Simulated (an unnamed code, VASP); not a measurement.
# One calculation of BiN, two programs

```xyz
4
Lattice="3.4893 0.0000 -0.0349 -1.7446 3.0218 0.0174 -0.0635 0.0000 6.3512" Properties=species:S:1:pos:R:3 pbc="T T T"
Bi    0.0000    0.0000    0.0000
Bi   -0.0318    0.0000    3.1756
N    -0.0159    2.0145    1.5878
N     1.6970    1.0073    4.7460
```

Change from the starting cell: strain e5 = -0.02, atoms carried along.

Alike in both runs: task single point; functional PBEsol; k mesh 10 × 10 × 6; occupations gaussian, width 0.05 eV; no spin polarisation.

|  | VASP | unnamed code |
| --- | --- | --- |
| version | VASP 6.6.1 | unnamed code |
| potentials or method | VASP PAW PBE potentials, release 64 (Bi_d, N), cutoff 520 eV | scalar-relativistic, plane waves, PAW |
| valence electrons in the cell | 40 | 40 |

```tsv
	VASP	unnamed code	unnamed code less VASP
pressure (GPa)	0.1	0.1	-0.03
traceless stress, the component that is largest in VASP (GPa)	0.78	0.77	-0.010
```

VASP's potentials were made for PBE, not for PBEsol. The functional is the same, so the differences come from potentials, cutoffs and numerics.

Neither program's run includes spin-orbit coupling.
